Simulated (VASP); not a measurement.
# SnSe (I4mm) in VASP: single point with r2SCAN

Aim: the single point of SnSe with r2SCAN.

Program: VASP 6.6.1. These are calculated values, not measurements. Logs are shortened: lines on timing, memory, paths and dates and some standing lists are left out, and cuts for length are marked.

### 1 The cell of the first run

Symmetry: I4mm, No. 107, tetragonal system. Conventional cell: a = 4.257 Å, b = 4.257 Å, c = 6.020 Å, α = 90.00°, β = 90.00°, γ = 90.00°. Sn (site symmetry 4mm) has 6 Se at 2.81 to 3.21 Å within 3.7 Å. Within 3.7 Å of Se (site symmetry 4mm) lie 6 Sn at 2.81 to 3.21 Å.

### 2 Single point, r2SCAN (atom 1 (Sn) moved by (+0.000, -0.200) A along [1 1 0] and z)

The input, POSCAR:

```
SnSe
1.0
    0.0000000000      3.0100000000      3.0100000000
    3.0100000000      0.0000000000      3.0100000000
    3.0100000000      3.0100000000      0.0000000000
Sn Se
1 1
Direct
   -0.0332225914     -0.0332225914      0.0332225914
    0.5000000000      0.5000000000      0.5000000000
```

The input, INCAR.step1:

```
PREC = Accurate ; ENCUT = 520
ISMEAR = 0 ; SIGMA = 0.05
LREAL = False ; LASPH = True
NELM = 100 ; NBANDS = 17
GGA = PE ; ALGO = Normal
EDIFF = 1E-4 ; LWAVE = True
LCHARG = False
```

The input, INCAR.step2:

```
PREC = Accurate ; ENCUT = 520
EDIFF = 1E-7 ; ISMEAR = 0
SIGMA = 0.05 ; LREAL = False
LASPH = True ; NELM = 100
ALGO = Normal ; ISIF = 2
LWAVE = False ; LCHARG = True
METAGGA = R2SCAN ; LMIXTAU = True
LELF = True ; LVHAR = True
NBANDS = 17 ; ISTART = 1
```

The input, KPOINTS:

```
regular mesh
0
Gamma
  10 10 10
```

Potentials or basis: VASP PAW PBE potentials, release 64 (Sn_d, Se).

Run with:

```bash
$ cat potpaw_PBE.64/Sn_d/POTCAR potpaw_PBE.64/Se/POTCAR > POTCAR
$ cp INCAR.step1 INCAR
$ mpirun -np 1 vasp_std > vasp.out
$ cp INCAR.step2 INCAR
$ mpirun -np 1 vasp_std > vasp.out
```

OUTCAR:

```text
PREC = Accurate
   ENCUT = 520
   EDIFF = 1E-7
   ISMEAR = 0
   LREAL = False
   LASPH = True
   NELM = 100
   ISIF = 2
   METAGGA = R2SCAN
   ISTART = 1

 ion  position               nearest neighbor table
   1  0.967  0.967  0.033-   2 2.81   2 3.02   2 3.02   2 3.02   2 3.02   2 3.21
   2  0.500  0.500  0.500-   1 2.81   1 3.02   1 3.02   1 3.02   1 3.02   1 3.21

  LATTYP: Found a face centered cubic cell.
 ALAT       =     6.0200000000

  Lattice vectors:

 A1 = (   0.0000000000,   3.0100000000,   3.0100000000)
 A2 = (   3.0100000000,   0.0000000000,   3.0100000000)
 A3 = (   3.0100000000,   3.0100000000,   0.0000000000)

Analysis of symmetry for initial positions (statically):
=====================================================================
 Subroutine PRICEL returns:
 Original cell was already a primitive cell.

 Routine SETGRP: Setting up the symmetry group for a
 face centered cubic supercell.

 Subroutine GETGRP returns: Found  8 space group operations
 (whereof  8 operations were pure point group operations)
 out of a pool of 48 trial point group operations.

The static configuration has the point symmetry C_4v.

Analysis of symmetry for dynamics (positions and initial velocities):
=====================================================================
 Subroutine PRICEL returns:
 Original cell was already a primitive cell.

 Routine SETGRP: Setting up the symmetry group for a
 face centered cubic supercell.

 Subroutine GETGRP returns: Found  8 space group operations
 (whereof  8 operations were pure point group operations)
 out of a pool of 48 trial point group operations.

The dynamic configuration has the point symmetry C_4v.

 Subroutine INISYM returns: Found  8 space group operations
 (whereof  8 operations are pure point group operations),
 and found     1 'primitive' translations

----------------------------------------------------------------------------------------

                                     Primitive cell

  volume of cell :      54.5418

  direct lattice vectors                    reciprocal lattice vectors
     0.000000000  3.010000000  3.010000000    -0.166112957  0.166112957  0.166112957
     3.010000000  0.000000000  3.010000000     0.166112957 -0.166112957  0.166112957
     3.010000000  3.010000000  0.000000000     0.166112957  0.166112957 -0.166112957

  length of vectors
     4.256782823  4.256782823  4.256782823     0.287716081  0.287716081  0.287716081

  position of ions in fractional coordinates (direct lattice)
     0.966777409  0.966777409  0.033222591
     0.500000000  0.500000000  0.500000000

  ion indices of the primitive-cell ions
   primitive index   ion index
                 1           1
                 2           2

----------------------------------------------------------------------------------------

 KPOINTS: regular mesh

Automatic generation of k-mesh.
 Grid dimensions read from file:
 generate k-points for:   10   10   10

 Generating k-lattice:

  Cartesian coordinates                     Fractional coordinates (reciprocal lattice)
    -0.016611296  0.016611296  0.016611296     0.100000000  0.000000000  0.000000000
     0.016611296 -0.016611296  0.016611296     0.000000000  0.100000000  0.000000000
     0.016611296  0.016611296 -0.016611296     0.000000000  0.000000000  0.100000000

  Length of vectors
     0.028771608  0.028771608  0.028771608

  Shift w.r.t. Gamma in fractional coordinates (k-lattice)
     0.000000000  0.000000000  0.000000000

 Subroutine IBZKPT returns following result:
 ===========================================

 Found    102 irreducible k-points:

 Following reciprocal coordinates:
            Coordinates               Weight
  0.000000  0.000000  0.000000      1.000000
  0.100000  0.000000  0.000000      8.000000
  0.200000  0.000000  0.000000      8.000000
  0.300000  0.000000  0.000000      8.000000
  0.400000  0.000000  0.000000      8.000000
  0.500000  0.000000  0.000000      4.000000
[... 16 lines left out ...]
 -0.100000  0.100000  0.000000      4.000000
  0.000000 -0.100000  0.100000      8.000000
 [... further k-points ...]
   k-points           NKPTS =    102   k-points in BZ     NKDIM =    102   number of bands    NBANDS=     17
   number of dos      NEDOS =    301   number of ions     NIONS =      2
   total plane-waves  NPLWV =  32768
   dimension x,y,z NGX =    32 NGY =   32 NGZ =   32
   dimension x,y,z NGXF=    64 NGYF=   64 NGZF=   64
   ions per type =               1   1
   NGX,Y,Z   is equivalent  to a cutoff of  12.50, 12.50, 12.50 a.u.
   NGXF,Y,Z  is equivalent  to a cutoff of  24.99, 24.99, 24.99 a.u.
 SYSTEM =  unknown system
   PREC   = accura    normal or accurate (medium, high low for compatibility)
   ISTART =      1    job   : 0-new  1-cont  2-samecut
   ICHARG =      0    charge: 1-file 2-atom 10-const
   ISPIN  =      1    spin polarized calculation?
   LNONCOLLINEAR =      F non collinear calculations
   LSORBIT =      F    spin-orbit coupling
   LASPH  =      T    aspherical Exc in radial PAW
   ENCUT  =  520.0 eV  38.22 Ry    6.18 a.u.   7.91  7.91  7.91*2*pi/ulx,y,z
   NELM   =    100;   NELMIN=  2; NELMDL=  0     # of ELM steps
   EDIFF  = 0.1E-06   stopping-criterion for ELM
   LREAL  =      F    real-space projection
   EDIFFG = 0.1E-05   stopping-criterion for IOM
   NSW    =      0    number of steps for IOM
   IBRION =     -1    ionic relax: 0-MD 1-quasi-New 2-CG
   NFREE  =      0    steps in history (QN), initial steepest desc. (CG)
   ISIF   =      2    stress and relaxation
   ISYM   =      2    0-nonsym 1-usesym 2-fastsym
   POTIM  = 0.5000    time-step for ionic-motion
   TEBEG  =    0.0;   TEEND  =   0.0 temperature during run
   PSTRESS=    0.0 pullay stress
   NELECT =      20.0000    total number of electrons
   NUPDOWN=      -1.0000    fix difference up-down
   EMIN   =  10.00;   EMAX   =-10.00  energy-range for DOS
   EFERMI =   0.00;   METHOD = LEGACY
   ISMEAR =     0;   SIGMA  =   0.05  broadening in eV -4-tet -1-fermi 0-gaus
   EFERMI_NEDOS =   21; number of points for ismear=-14 and -15
   IALGO  =     38    algorithm
   IMIX   =      4    mixing-type and parameters
     AMIX     =   0.40;   BMIX     =  1.00
     AMIX_MAG =   1.60;   BMIX_MAG =  1.00
  volume/ion in A,a.u.               =      27.27       184.03
  Fermi-wavevector in a.u.,A,eV,Ry     =   1.171768  2.214321 18.681350  1.373040
  Thomas-Fermi vector in A             =   2.308207
   LORBIT       =      0    0 simple, 1 ext, 2 COOP (PROOUT), +10 PAW based schemes
   METAGGA = R2SCAN    functional components
   LHFCALC =     F    Hartree Fock is set to
   AEXX    =    0.0000 exact exchange contribution
   IVDW    =     0    specifies the selected vdW correction
   LEPSILON=     F    determine dielectric tensor
   LRPA    =     F    only Hartree local field effects (RPA)
 non-spin polarized calculation
 Gauss-broadening in eV      SIGMA  =   0.05
  energy-cutoff  :      520.00
  volume of cell :       54.54
 maximum number of plane-waves:      1479
   NGX = 15   NGY = 15   NGZ = 15

 number of electron      20.0000004 magnetization

 Free energy of the ion-electron system (eV)
  ---------------------------------------------------
  ext. energy  EPLUGINS =         0.00000000
  ---------------------------------------------------
  free energy    TOTEN  =       -39.87590910 eV

  energy without entropy =      -39.87590910  energy(sigma->0) =      -39.87590910

 E-fermi :   5.9216     XC(G=0): -10.1765

 val. band max:        5.5998473673   @ k =   0.5000   0.0000   0.0000
 cond. band min:       6.2214704832   @ k =  -0.4000   0.1000   0.0000
 fundamental gap:      0.6216231159
 Fermi energy:         5.9215889567

 k-point     1 :       0.0000    0.0000    0.0000
  band No.  band energies     occupation
      1     -16.8095      2.00000
      2     -16.8079      2.00000
      3     -16.8026      2.00000
      4     -16.7973      2.00000
      5     -16.7972      2.00000
      6      -9.0624      2.00000
[... 9 lines left out ...]
     16      12.0449      0.00000
     17      14.0340      0.00000

 k-point     2 :       0.1000    0.0000    0.0000
  band No.  band energies     occupation
      1     -16.8101      2.00000
      2     -16.8073      2.00000
      3     -16.8031      2.00000
      4     -16.7967      2.00000
      5     -16.7963      2.00000
      6      -8.9889      2.00000
[... 9 lines left out ...]
     16      12.1416      0.00000
     17      14.7991      0.00000

 k-point     3 :       0.2000    0.0000    0.0000
  band No.  band energies     occupation
      1     -16.8117      2.00000
      2     -16.8075      2.00000
      3     -16.8033      2.00000
      4     -16.7948      2.00000
      5     -16.7934      2.00000
      6      -8.7824      2.00000
[... 9 lines left out ...]
     16      12.6761      0.00000
     17      16.4241      0.00000

 k-point     4 :       0.3000    0.0000    0.0000
  band No.  band energies     occupation
      1     -16.8141      2.00000
      2     -16.8099      2.00000
      3     -16.8019      2.00000
      4     -16.7920      2.00000
      5     -16.7896      2.00000
      6      -8.4908      2.00000
[... 9 lines left out ...]
     16      13.6649      0.00000
     17      18.0711      0.00000

 k-point     5 :       0.4000    0.0000    0.0000
  band No.  band energies     occupation
      1     -16.8162      2.00000
      2     -16.8122      2.00000
      3     -16.8008      2.00000
      4     -16.7893      2.00000
      5     -16.7863      2.00000
      6      -8.2132      2.00000
[... 9 lines left out ...]
     16      14.9905      0.00000
     17      17.2019      0.00000

 k-point     6 :       0.5000    0.0000    0.0000
  band No.  band energies     occupation
      1     -16.8170      2.00000
      2     -16.8131      2.00000
      3     -16.8004      2.00000
      4     -16.7883      2.00000
      5     -16.7851      2.00000
      6      -8.0933      2.00000
[... 9 lines left out ...]
     16      16.1877      0.00000
     17      16.1919      0.00000

 k-point     7 :       0.1000    0.1000    0.0000
  band No.  band energies     occupation
      1     -16.8088      2.00000
      2     -16.8085      2.00000
      3     -16.8048      2.00000
      4     -16.7955      2.00000
      5     -16.7955      2.00000
      6      -8.9635      2.00000
[... 9 lines left out ...]
     16      12.6673      0.00000
     17      14.1676      0.00000

 k-point     8 :       0.0000    0.1000    0.1000
  band No.  band energies     occupation
      1     -16.8111      2.00000
      2     -16.8062      2.00000
      3     -16.8025      2.00000
      4     -16.7979      2.00000
      5     -16.7954      2.00000
      6      -8.9648      2.00000
[... 9 lines left out ...]
     16      12.5288      0.00000
     17      14.2824      0.00000
[... 203 lines left out ...]
      1     -16.8154      2.00000
      2     -16.8112      2.00000
      3     -16.7991      2.00000
      4     -16.7918      2.00000
      5     -16.7890      2.00000
      6      -8.3425      2.00000
[... 9 lines left out ...]
     16      15.3729      0.00000
     17      17.1490      0.00000

 k-point    20 :       0.0000   -0.3000    0.1000
  band No.  band energies     occupation
      1     -16.8154      2.00000
      2     -16.8103      2.00000
      3     -16.8023      2.00000
      4     -16.7911      2.00000
      5     -16.7875      2.00000
      6      -8.3412      2.00000
[... 9 lines left out ...]
     16      15.2993      0.00000
     17      17.1433      0.00000

 k-point    21 :      -0.2000    0.1000    0.0000
  band No.  band energies     occupation
      1     -16.8138      2.00000
      2     -16.8083      2.00000
      3     -16.7997      2.00000
      4     -16.7950      2.00000
      5     -16.7927      2.00000
      6      -8.6352      2.00000
[... 9 lines left out ...]
     16      14.0564      0.00000
     17      15.7348      0.00000

 k-point    22 :       0.0000   -0.2000    0.1000
  band No.  band energies     occupation
      1     -16.8127      2.00000
      2     -16.8077      2.00000
      3     -16.8045      2.00000
      4     -16.7940      2.00000
      5     -16.7904      2.00000
      6      -8.6336      2.00000
[... 9 lines left out ...]
     16      13.9785      0.00000
     17      15.6817      0.00000

 k-point    23 :      -0.1000    0.1000    0.0000
  band No.  band energies     occupation
      1     -16.8118      2.00000
      2     -16.8066      2.00000
      3     -16.8016      2.00000
      4     -16.7967      2.00000
      5     -16.7953      2.00000
      6      -8.8715      2.00000
[... 9 lines left out ...]
     16      12.9481      0.00000
     17      14.7537      0.00000

 k-point    24 :       0.0000   -0.1000    0.1000
  band No.  band energies     occupation
      1     -16.8107      2.00000
      2     -16.8068      2.00000
      3     -16.8047      2.00000
      4     -16.7960      2.00000
      5     -16.7937      2.00000
      6      -8.8705      2.00000
[... 9 lines left out ...]
     16      12.8976      0.00000
     17      14.6645      0.00000

 [... further k-points ...]

------------------------ aborting loop because EDIFF is reached ----------------------------------------

  FORCE on cell =-STRESS in cart. coord.  units (eV):
  Direction    XX          YY          ZZ          XY          YZ          ZX
  --------------------------------------------------------------------------------------
  -------------------------------------------------------------------------------------
  Total        0.0904805      0.0904805      0.4353636      0.0000000     -0.0000000      0.0000000
  in kB        2.6578858      2.6578858     12.7889004      0.0000000     -0.0000000      0.0000000
  external PRESSURE =       6.0348906 kB  Pullay stress =       0.0000000 kB

 VOLUME and BASIS-vectors are now :
 -----------------------------------------------------------------------------
  energy-cutoff  :      520.00
  volume of cell :       54.54
      direct lattice vectors                 reciprocal lattice vectors
     0.000000000  3.010000000  3.010000000    -0.166112957  0.166112957  0.166112957
     3.010000000  0.000000000  3.010000000     0.166112957 -0.166112957  0.166112957
     3.010000000  3.010000000  0.000000000     0.166112957  0.166112957 -0.166112957

 POSITION                                       TOTAL-FORCE (eV/Angst)
 -----------------------------------------------------------------------------------
      3.01000      3.01000      5.82000         0.000000      0.000000      0.049882
      3.01000      3.01000      3.01000         0.000000      0.000000     -0.049882
 -----------------------------------------------------------------------------------
    total drift:                               -0.000016     -0.000016     -0.000129

  FREE ENERGIE OF THE ION-ELECTRON SYSTEM (eV)
  ---------------------------------------------------
  free  energy   TOTEN  =       -39.8759091048 eV

  energy  without entropy=      -39.8759091048  energy(sigma->0) =      -39.87590910
```

Wall time 4.1 min (1 thread of Intel Xeon Platinum 8488C (Sapphire Rapids), shared host); peak memory 0.25 GiB.

What came out:

```yaml
Free_energy: -39.8759 eV
Pressure: 0.6 GPa
Largest_force: 0.050 eV/Å
Band_gap_on_the_k_mesh: 0.62 eV (least direct gap 0.67 eV)
```

Forces on the atoms (eV/Å):
```
Sn   0.000  0.000  0.050
Se   0.000  0.000 -0.050
```

Caveat: the cell differs from its parent crystal (atom 1 (Sn) moved by (+0.000, -0.200) A along [1 1 0] and z); semilocal functionals underestimate gaps, and a narrow one can read as zero; the PAW data sets were made with another functional, which shifts forces and pressure a little; spin-orbit coupling is left out, which moves the levels of the heavy elements. A k mesh can miss the band edges.
